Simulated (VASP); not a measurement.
A run of VASP 6.6.1 is set up as follows.

Contents of POSCAR:

```
Ca2H
1.0
    3.8460735231      0.0000000000      0.0000000000
   -1.5490413039      3.5203341579      0.0000000000
    0.0000000000      0.0000000000     20.1832402176
Ca H
2 1
Direct
    0.7118195655      0.2881804345      0.3765500444
    0.1354586966      0.8645413034      0.5342670504
    0.4847093790      1.5152906210      0.5755245583
```

The input INCAR.step1:

```
PREC     = Accurate       # precision mode
ENCUT    = 440            # plane-wave cutoff, eV
ISMEAR   = 1              # smearing method
SIGMA    = 0.1            # smearing width, eV
LREAL    = False          # projectors in reciprocal space
LASPH    = True           # aspherical terms in the spheres
NELM     = 120            # most SCF steps
LDIPOL   = True         
IDIPOL   = 3            
DIPOL    = 0.5 0.5 0.495
NBANDS   = 18             # bands
GGA      = PE             # functional
ALGO     = Normal         # electronic algorithm
EDIFF    = 1E-5           # SCF threshold, eV
LWAVE    = True           # write WAVECAR
LCHARG   = False          # write CHGCAR
GGA_COMPAT= False        
NELMDL   = -8
```

INCAR.step2

```
PREC     = Accurate       # precision mode
ENCUT    = 440            # plane-wave cutoff, eV
EDIFF    = 1E-6           # SCF threshold, eV
ISMEAR   = 1              # smearing method
SIGMA    = 0.1            # smearing width, eV
LREAL    = False          # projectors in reciprocal space
LASPH    = True           # aspherical terms in the spheres
NELM     = 120            # most SCF steps
ALGO     = Normal         # electronic algorithm
ISIF     = 2              # what is computed and relaxed
LWAVE    = False          # write WAVECAR
LCHARG   = False          # write CHGCAR
LDIPOL   = True         
IDIPOL   = 3            
DIPOL    = 0.5 0.5 0.495
METAGGA  = R2SCAN         # meta-GGA
LMIXTAU  = True         
NBANDS   = 18             # bands
ISTART   = 1            
GGA_COMPAT= False
```

Contents of KPOINTS:

```
regular mesh
0
Gamma
  5 5 1
```

Potentials or basis: VASP PAW PBE potentials, release 64 (Ca_sv, H).

Command:

```bash
$ cat potpaw_PBE.64/Ca_sv/POTCAR potpaw_PBE.64/H/POTCAR > POTCAR
$ cp INCAR.step1 INCAR
$ mpirun -np 1 vasp_std > vasp.out
$ cp INCAR.step2 INCAR
$ mpirun -np 1 vasp_std > vasp.out
```

Problem. What does it give for the band gap on the k mesh?

Solution. Zero (an odd number of electrons rules out a gap without spin polarisation).

Problem. Estimate the largest force.

Solution. 0.043 eV/Å.

Forces on the atoms (eV/Å):
```
Ca  -0.015  0.010 -0.021
Ca   0.028 -0.019  0.027
H   -0.013  0.009 -0.005
```

Caveat: the PAW data sets were made with another functional, which shifts forces and pressure a little.

Run time: the r2SCAN single point behind this (3 atoms in its input) took 5.4 min (wall time) on one MPI rank of Intel Xeon 8481C. The host was shared with other jobs.
